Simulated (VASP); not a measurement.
Here is a VASP 6.6.1 calculation.

INCAR

```
  ALGO = Normal
  EDIFF = 1E-6
  EDIFFG = -0.01
  ENCUT = 600
  GGA = PE
  IBRION = 2
  ISIF = 3
  ISMEAR = 0
  LASPH = True
  LCHARG = False
  LREAL = False
  LWAVE = False
  NELM = 100
  NSW = 100
  PREC = Accurate
  SIGMA = 0.02
```

The input KPOINTS:

```
k-points
0
Gamma
  6 6 6
```

File POSCAR:

```
Si5Ge2
1.0
    3.2908328061      1.8999632065      4.3324306028
   -3.2908328061      1.8999632065      4.3324306028
    0.0000000000     -3.7999264129      4.3324306028
Si Ge
5 2
Direct
    0.1150475307      0.1150475307      0.1150475307
    0.8849524693      0.8849524693      0.8849524693
    0.7195908137      0.0000000000      0.2804091863
    0.2804091863      0.7195908137      0.0000000000
    0.0000000000      0.2804091863      0.7195908137
    0.6990692582      0.6990692582      0.6990692582
    0.3009307418      0.3009307418      0.3009307418
```

Potentials or basis: VASP PAW PBE potentials, release 64 (Si, Ge_d).

Launch:

```sh
$ cat potpaw_PBE.64/Si/POTCAR potpaw_PBE.64/Ge_d/POTCAR > POTCAR
$ mpirun -np 1 vasp_std > vasp.out
```

Question: Estimate the band gap on the k mesh.

Answer: 0.72 eV (least direct gap 1.49 eV).

Question: What does it give for the space group after relaxing (to 0.1 Å)?

Answer: R32 (No. 155).

Final structure:
```cif
data_structure
_symmetry_space_group_name_H-M 'P 1'
_symmetry_Int_Tables_number 1
_cell_length_a 5.7800
_cell_length_b 5.7800
_cell_length_c 5.7800
_cell_angle_alpha 69.331
_cell_angle_beta 69.331
_cell_angle_gamma 69.331
_cell_volume 163.19
loop_
_atom_site_label
_atom_site_type_symbol
_atom_site_fract_x
_atom_site_fract_y
_atom_site_fract_z
_atom_site_occupancy
Si1 Si 0.11436 0.11436 0.11436 1
Si2 Si 0.88564 0.88564 0.88564 1
Si3 Si 0.71958 0.00000 0.28042 1
Si4 Si 0.28042 0.71958 0.00000 1
Si5 Si 0.00000 0.28042 0.71958 1
Ge1 Ge 0.69972 0.69972 0.69972 1
Ge2 Ge 0.30028 0.30028 0.30028 1
```

A k mesh can miss the band edges.

The PBE cell relaxation behind this (7 atoms in its input) took 19 min of wall time on one MPI rank of Intel Xeon Platinum 8259CL (Skylake/Cascade Lake). The host was shared with other jobs.
